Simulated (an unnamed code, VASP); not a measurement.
**One calculation of PbSe, two programs**

Contents of INCAR:

```
SYSTEM = PbSe
ALGO = Normal ; EDIFF = 1E-7
ENCUT = 520 ; ISIF = 2
ISMEAR = 0 ; LASPH = .True.
LCHARG = .False. ; LREAL = .False.
LWAVE = .False. ; NBANDS = 28
NELM = 100 ; PREC = Accurate
SIGMA = 0.05
```

File KPOINTS:

```
k-points
0
Gamma
  6 6 8
  0 0 0
```

The input POSCAR:

```
PbSe
1.0
    5.3494553078      0.0000000000      0.0000000000
    0.0000000000      5.3494553078      0.0000000000
    0.0000000000      0.0000000000      4.2212686564
Pb Se
2 2
Direct
    0.5000000000      0.0000000000      0.3182456201
    0.0000000000      0.5000000000      0.6817543799
    0.0000000000      0.0000000000      0.0000000000
    0.5000000000      0.5000000000      0.0000000000
```

Input for the unnamed code:

```yaml
crystal:
  lattice:
    - [5.3494553078, 0.0, 0.0]
    - [0.0, 5.3494553078, 0.0]
    - [0.0, 0.0, 4.2212686564]
  atoms:
    - { symbol: Pb, position: [0.5, 0.0, 0.3182456201] }
    - { symbol: Pb, position: [0.0, 0.5, 0.6817543799] }
    - { symbol: Se, position: [0.0, 0.0, 0.0] }
    - { symbol: Se, position: [0.5, 0.5, 0.0] }
basis:
  ecutwfc: 420
  ecutrho_ratio: 4
kpoints:
  mp_grid: { grid: [6, 6, 8] }
hamiltonian:
  xc: lda
scf:
  occupations: { method: gaussian, width: 0.05 }
output:
  forces: true
  stress: true
  eigenvalues: true
  populations: true
```

Alike in both runs: task single point; functional LDA; k mesh 6 × 6 × 8; occupations gaussian, width 0.05 eV; no spin polarisation.

|  | VASP | unnamed code |
| --- | --- | --- |
| version | VASP 6.6.1 | unnamed code |
| potentials or method | VASP PAW LDA potentials, release 64 (Pb_d, Se) | scalar-relativistic, plane waves, PAW |
| plane-wave cutoff (eV) | 520 | 420 |
| valence electrons in the cell | 40 | 60 |

|  | VASP | unnamed code | unnamed code less VASP |
| --- | --- | --- | --- |
| gap on the k mesh at the Fermi level (eV) | 0.32 | 0.32 | -0.002 |
| least direct gap on the mesh (eV) | 0.78 | 0.77 | -0.013 |
| pressure (GPa) | -3.9 | -4.0 | -0.07 |
| traceless stress, the component that is largest in VASP (GPa) | 0.58 | 0.61 | +0.027 |
| rms of the force components (eV/Å) | 0.081 | 0.086 | +0.0053 |

LDA's correlation is that of Perdew and Zunger in VASP and of Perdew and Wang (1992) in the unnamed code. Atom by atom the forces differ by 0.005 eV/Å (rms over components). VASP's potentials hold 40 valence electrons a cell and the unnamed code's 60, so a difference there can come from the potentials and not from the codes.

Neither program's run includes spin-orbit coupling.

Cost of the runs:

|  | unnamed code | VASP |
| --- | --- | --- |
| wall time | 7.9 s | not given |
| run on | 2 threads | 1 core |
| processor | Arm Neoverse V2 | Intel Xeon 6975P-C (Granite Rapids) |
| launch command | `dft run input.yaml --threads 2 --pin off --max-ram 2662MiB --backend cpu --events-out ev --progress --plain --runs-dir out` | `mpirun -np 1 vasp_std > vasp.out` |

Each run was timed once on a host shared with other jobs, which can slow it. A run may also have computed things that aren't shown. The unnamed code was a development build.
